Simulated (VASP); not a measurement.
# Cl (Cmce) in VASP: a series of runs, part 3 of 3

VASP 6.6.1. Earlier steps stand in the parts before.

## Step 6: Single point, PBE+D4

This run uses another cell than the first one, of 27.03 Å³/atom.

INCAR reads:

```
SYSTEM = Cl
PREC = Accurate ; ENCUT = 520
EDIFF = 1E-7 ; ISMEAR = -1
SIGMA = 0.05 ; LREAL = .FALSE.
LASPH = .TRUE. ; NELM = 100
ALGO = Normal ; ISIF = 2
LWAVE = .FALSE. ; LCHARG = .FALSE.
GGA = PE ; IVDW = 13
NBANDS = 22
```

KPOINTS reads:

```
Automatic mesh
0
G
  7 7 4
  0 0 0
```

POSCAR reads:

```
Cl
1.0
    3.2836231278     -2.0350888615      0.0000000000
    3.2836231278      2.0350888615      0.0000000000
    0.0000000000      0.0000000000      8.0888754383
Cl
4
Direct
    0.3754345297      0.6245654703      0.3911071381
    0.1245654703      0.8754345297      0.8911071381
    0.6245654703      0.3754345297      0.6088928619
    0.8754345297      0.1245654703      0.1088928619
```

Potentials or basis: VASP PAW PBE potentials, release 64 (Cl).

The run is started by

```
$ cat potpaw_PBE.64/Cl/POTCAR > POTCAR
$ mpirun -np 1 vasp_std > vasp.out
```

OUTCAR:

```text
SYSTEM = Cl
   PREC = Accurate
   ENCUT = 520
   EDIFF = 1E-7
   ISMEAR = -1
   LREAL = .FALSE.
   LASPH = .TRUE.
   NELM = 100
   ISIF = 2
   GGA = PE
   IVDW = 13

 ion  position               nearest neighbor table
   1  0.375  0.625  0.391-   3 2.03
   2  0.125  0.875  0.891-   4 2.03
   3  0.625  0.375  0.609-   1 2.03
   4  0.875  0.125  0.109-   2 2.03

  LATTYP: Found a base centered orthorhombic cell.
 ALAT       =     4.0701777230
 B/A-ratio  =     1.6135035624
 C/A-ratio  =     1.9873519018

  Lattice vectors:

 A1 = (  -3.2836231278,  -2.0350888615,   0.0000000000)
 A2 = (   3.2836231278,  -2.0350888615,   0.0000000000)
 A3 = (   0.0000000000,   0.0000000000,   8.0888754383)

Analysis of symmetry for initial positions (statically):
=====================================================================
 Subroutine PRICEL returns:
 Original cell was already a primitive cell.

 Routine SETGRP: Setting up the symmetry group for a
 base centered orthorhombic supercell.

 Subroutine GETGRP returns: Found  8 space group operations
 (whereof  4 operations were pure point group operations)
 out of a pool of  8 trial point group operations.

The static configuration has the point symmetry C_2h.
 The point group associated with its full space group is D_2h.

Analysis of symmetry for dynamics (positions and initial velocities):
=====================================================================
 Subroutine PRICEL returns:
 Original cell was already a primitive cell.

 Routine SETGRP: Setting up the symmetry group for a
 base centered orthorhombic supercell.

 Subroutine GETGRP returns: Found  8 space group operations
 (whereof  4 operations were pure point group operations)
[... 120 lines left out ...]
   EMIN   =  10.00;   EMAX   =-10.00  energy-range for DOS
   EFERMI =   0.00;   METHOD = LEGACY
   ISMEAR =    -1;   SIGMA  =   0.05  broadening in eV -4-tet -1-fermi 0-gaus
   EFERMI_NEDOS =   21; number of points for ismear=-14 and -15
   IALGO  =     38    algorithm
   IMIX   =      4    mixing-type and parameters
     AMIX     =   0.40;   BMIX     =  1.00
     AMIX_MAG =   1.60;   BMIX_MAG =  1.00
  volume/ion in A,a.u.               =      27.03       182.39
  Fermi-wavevector in a.u.,A,eV,Ry     =   1.043540  1.972005 14.816423  1.088976
  Thomas-Fermi vector in A             =   2.178254
   LORBIT       =      0    0 simple, 1 ext, 2 COOP (PROOUT), +10 PAW based schemes
   GGA     = PE    functional components
   LHFCALC =     F    Hartree Fock is set to
   AEXX    =    0.0000 exact exchange contribution
   IVDW    =    13    specifies the selected vdW correction
   LEPSILON=     F    determine dielectric tensor
   LRPA    =     F    only Hartree local field effects (RPA)
 non-spin polarized calculation
  energy-cutoff  :      520.00
  volume of cell :      108.11
 maximum number of plane-waves:      2942
 NGX is ok and might be reduce to    30

 number of electron      28.0000004 magnetization

 Free energy of the ion-electron system (eV)
  ---------------------------------------------------
  ext. energy  EPLUGINS =         0.00000000
  ---------------------------------------------------
  free energy    TOTEN  =        -7.30161039 eV

  energy without entropy =       -7.30161039  energy(sigma->0) =       -7.30161039

 E-fermi :   1.0847     XC(G=0):  -8.0597

 val. band max:       -0.0171413489   @ k =   0.0000   0.0000   0.0000
 cond. band min:       2.2222475259   @ k =   0.0000   0.0000   0.0000
 fundamental gap:      2.2393888748
 Fermi energy:         1.0847031820

 k-point     1 :       0.0000    0.0000    0.0000
  band No.  band energies     occupation
      1     -16.7289      2.00000
      2     -16.3634      2.00000
      3     -13.0608      2.00000
      4     -12.0917      2.00000
      5      -5.6913      2.00000
      6      -4.3089      2.00000
[... 589 lines left out ...]
     21      10.8612      0.00000
     22      11.5191      0.00000

 [... further k-points ...]

------------------------ aborting loop because EDIFF is reached ----------------------------------------

  DFT-D4 for vdW energy calculation

  Edisp (eV):   -0.69628

  FORCE on cell =-STRESS in cart. coord.  units (eV):
  Direction    XX          YY          ZZ          XY          YZ          ZX
  --------------------------------------------------------------------------------------
  -------------------------------------------------------------------------------------
  Total      -0.04222    -0.17948    -0.51285     0.00000     0.00000     0.00000
  in kB      -0.62571    -2.65991    -7.60056     0.00000     0.00000     0.00000
  external pressure =       -3.63 kB  Pullay stress =        0.00 kB

 VOLUME and BASIS-vectors are now :
 -----------------------------------------------------------------------------
  energy-cutoff  :      520.00
  volume of cell :      108.11
      direct lattice vectors                 reciprocal lattice vectors
     3.283623128 -2.035088861  0.000000000     0.152270824 -0.245689517  0.000000000
     3.283623128  2.035088861  0.000000000     0.152270824  0.245689517  0.000000000
     0.000000000  0.000000000  8.088875438     0.000000000  0.000000000  0.123626579

 POSITION                                       TOTAL-FORCE (eV/Angst)
 -----------------------------------------------------------------------------------
      3.28362      0.50700      3.16362         0.000000     -0.082848      0.151478
      3.28362      1.52809      7.20805         0.000000      0.082848      0.151478
      3.28362     -0.50700      4.92526         0.000000      0.082848     -0.151478
      3.28362     -1.52809      0.88082         0.000000     -0.082848     -0.151478
 -----------------------------------------------------------------------------------
    total drift:                                0.000000     -0.000000     -0.000000

  FREE ENERGIE OF THE ION-ELECTRON SYSTEM (eV)
  ---------------------------------------------------
  free  energy   TOTEN  =        -7.9978921847 eV

  energy  without entropy=       -7.9978921847  energy(sigma->0) =       -7.99789218
```

Run time: 39 s. Hardware: 1 thread of AMD EPYC 9R45 (Zen 5), shared host; peak memory 0.22 GiB.

Results:

| Item | Value |
| --- | --- |
| Free energy | -7.9979 eV |
| Pressure | -0.4 GPa |
| Largest force | 0.173 eV/Å |
| Band gap on the k mesh | 2.24 eV |
| Dispersion energy per atom | -0.174 eV |

Forces in eV/Å, atoms in the order of the input:
```
Cl   0.000 -0.083  0.151
Cl   0.000  0.083  0.151
Cl   0.000  0.083 -0.151
Cl   0.000 -0.083 -0.151
```

Stress tensor (GPa, compression positive):
```
-0.06  0.00  0.00
 0.00 -0.27  0.00
 0.00  0.00 -0.76
```

## Step 7: The runs side by side

```csv
level,cell,smearing,gap on the mesh (eV),pressure (GPa),largest force (eV/Å)
PBE,"a = 3.867, b = 3.867, c = 8.210 Å, angles 90.0, 90.0, 71.2°, 4 atoms, atomic positions A",gaussian 0.017 eV,2.54,0.3,0.17
PBE,"a = 3.867, b = 3.867, c = 8.210 Å, angles 90.0, 90.0, 71.2°, 4 atoms, atomic positions A",gaussian 0.018 eV,2.54,0.3,0.17
PBE,"a = 3.867, b = 3.867, c = 8.210 Å, angles 90.0, 90.0, 71.2°, 4 atoms, atomic positions A",gaussian 0.019 eV,2.54,0.3,0.17
PBE,"a = 3.867, b = 3.867, c = 8.210 Å, angles 90.0, 90.0, 71.2°, 4 atoms, atomic positions A",gaussian 0.02 eV,2.54,0.3,0.17
PBE+D4,"a = 3.863, b = 3.863, c = 8.089 Å, angles 90.0, 90.0, 63.6°, 4 atoms, atomic positions B",fermi-dirac 0.05 eV,2.24,-0.4,0.17
```

Alike in all rows: task single point; potentials or basis VASP PAW PBE potentials, release 64 (Cl); no spin polarisation; k mesh 7 × 7 × 4; cutoff (eV) 520.

Caveats: this functional lacks dispersion, which holds the molecules together, so the pressure and a relaxed volume are unreliable (at least some runs).

Absolute energies hang on the potentials; compare differences alone.
